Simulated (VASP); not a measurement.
NbAl31N32 (a cell with a defect): single point with PBEsol

The system is NbAl31N32 (a cell with a defect).

```
Al Nb N
1.0
     8.75544    0.00000    0.00000
     0.00000    8.75544    0.00000
     0.00000    0.00000    8.75544
Al Nb N
31 1 32
Direct
  0.99998 0.00013 0.99988
  0.99986 0.00140 0.50008
  0.99985 0.49962 0.99974
  0.00000 0.49892 0.50000
  0.50018 0.00142 0.99977
  0.50006 0.99974 0.49997
  0.50009 0.49893 0.99991
  0.24946 0.24927 0.99957
  0.24853 0.24580 0.49854
  0.24884 0.75043 0.99951
  0.24296 0.75562 0.50241
  0.75052 0.24929 0.00022
  0.75161 0.24590 0.50157
  0.75110 0.75034 0.00013
  0.75668 0.75521 0.49775
  0.24877 0.00011 0.24868
  0.24932 0.00067 0.75047
  0.24384 0.49693 0.24374
  0.24818 0.50066 0.75201
  0.75058 0.00067 0.24922
  0.75122 0.99996 0.75113
  0.75214 0.50065 0.24806
  0.75556 0.49705 0.75549
  0.99967 0.24926 0.24936
  0.00036 0.24929 0.75042
  0.99962 0.75042 0.24874
  0.00020 0.75035 0.75099
  0.49866 0.24581 0.24842
  0.50165 0.24592 0.75147
  0.50250 0.75565 0.24288
  0.49783 0.75522 0.75659
  0.49911 0.51624 0.49902
  0.12486 0.12529 0.12475
  0.12463 0.12475 0.62535
  0.12358 0.62570 0.12349
  0.12471 0.62478 0.62516
  0.62546 0.12474 0.12453
  0.62560 0.12319 0.62553
  0.62524 0.62477 0.12465
  0.63348 0.63221 0.63333
  0.37531 0.37452 0.12549
  0.37294 0.36938 0.62781
  0.37421 0.87665 0.12297
  0.37515 0.87414 0.62516
  0.87562 0.37491 0.12464
  0.87490 0.37447 0.62507
  0.87502 0.87538 0.12509
  0.87698 0.87641 0.62598
  0.37480 0.12316 0.37469
  0.37475 0.12470 0.87552
  0.36594 0.63313 0.36591
  0.37525 0.62486 0.87569
  0.87563 0.12468 0.37465
  0.87547 0.12524 0.87538
  0.87578 0.62488 0.37515
  0.87640 0.62564 0.87631
  0.12556 0.37452 0.37519
  0.12474 0.37492 0.87553
  0.12307 0.87666 0.37410
  0.12519 0.87538 0.87494
  0.62793 0.36935 0.37289
  0.62516 0.37449 0.87480
  0.62526 0.87417 0.37505
  0.62606 0.87639 0.87687
```

```yaml
Program: VASP 6.6.1
Task: single point
Functional: PBEsol
Potentials_or_basis: VASP PAW PBE potentials, release 64 (Al, Nb_sv, N)
Cutoff: 520 eV
k_mesh: 1 × 1 × 1
Occupations: fermi-dirac, width 0.05 eV
Spin: collinear spin
Dipole_correction: no
Charge: 1
Further_INCAR_settings: LREAL = Auto; ALGO = Normal; EDIFF = 1e-06; NBANDS = 175; NELECT = 265.0
```

```json
{
  "Largest force": "0.560 eV/Å",
  "Net moment": "0.95 μB per cell",
  "Site moments": "Al +0.00, +0.01 (each value once); Nb +0.36; N -0.00, +0.00, -0.01, +0.01 (each value once) μB",
  "Valence electrons inside the program's atomic spheres": "Al 0.81, 0.82 (each value once); Nb 10.77; N 3.84, 3.85, 3.83, 3.81 (each value once)"
}
```

Forces in eV/Å, atoms in the order of the input:
```
Al   0.021  0.034  0.023
Al   0.021  0.027 -0.017
Al   0.020 -0.020  0.021
Al   0.024  0.016  0.011
Al  -0.018  0.024  0.017
Al   0.013  0.041  0.015
Al   0.009  0.013  0.028
Al   0.012 -0.024  0.036
Al  -0.083 -0.064 -0.107
Al   0.018  0.062 -0.002
Al  -0.070  0.090  0.114
Al   0.055 -0.021  0.003
Al   0.148 -0.092  0.116
Al   0.039  0.060  0.054
Al   0.116  0.090 -0.128
Al  -0.009  0.043 -0.012
Al   0.016  0.022  0.053
Al  -0.028 -0.115 -0.029
Al  -0.115  0.159  0.157
Al   0.053  0.021  0.015
Al   0.060  0.060  0.059
Al   0.152  0.158 -0.108
Al   0.097 -0.131  0.090
Al   0.033 -0.025  0.011
Al  -0.002 -0.020  0.054
Al  -0.005  0.065  0.018
Al   0.055  0.061  0.043
Al  -0.107 -0.063 -0.078
Al   0.116 -0.093  0.152
Al   0.113  0.085 -0.069
Al  -0.126  0.085  0.112
Nb   0.112 -0.413  0.109
N   -0.028 -0.018 -0.028
N   -0.011  0.012  0.004
N    0.004  0.011  0.002
N    0.024 -0.048 -0.036
N    0.005  0.014 -0.012
N   -0.040  0.044 -0.043
N   -0.034 -0.046  0.022
N   -0.274 -0.133 -0.266
N    0.006  0.023  0.025
N    0.294  0.233 -0.415
N   -0.027 -0.058 -0.002
N    0.012 -0.040 -0.059
N   -0.067 -0.003  0.021
N   -0.077  0.032 -0.044
N   -0.024 -0.038 -0.026
N   -0.033 -0.057  0.002
N    0.008  0.050  0.008
N   -0.015  0.026 -0.037
N    0.216 -0.141  0.208
N   -0.004 -0.047 -0.070
N   -0.037  0.026 -0.016
N   -0.019 -0.018 -0.022
N   -0.069 -0.050 -0.005
N   -0.055  0.002 -0.056
N    0.029  0.021  0.007
N    0.024 -0.001 -0.070
N   -0.002 -0.062 -0.026
N   -0.028 -0.038 -0.028
N   -0.416  0.236  0.290
N   -0.047  0.030 -0.078
N   -0.058 -0.043  0.013
N    0.005 -0.055 -0.028
```

Levels at points of the mesh, in eV from the Fermi level:
Spin up:
```csv
k point,band 131,band 132,band 133,band 134,band 135,band 136
"(0.00, 0.00, 0.00)",-2.82,-2.81,-0.11,0.15,0.20,0.33
```
Spin down:
| k point | band 129 | band 130 | band 131 | band 132 | band 133 | band 134 | band 135 | band 136 |
| --- | --- | --- | --- | --- | --- | --- | --- | --- |
| (0.00, 0.00, 0.00) | -3.19 | -2.82 | -2.82 | -2.81 | 0.20 | 0.27 | 0.27 | 0.51 |

Run time: 21 min on 1 thread of Intel Xeon 8481C, on a shared host, peak memory 0.99 GiB.

Caveat: the k points lie up to 0.72 Å⁻¹ apart; the cell carries a net charge on a neutralising background, which shifts energy and pressure; the cell is charged against a uniform background, so pressure and absolute levels hang on convention; the PAW data sets were made with another functional, which shifts forces and pressure a little.
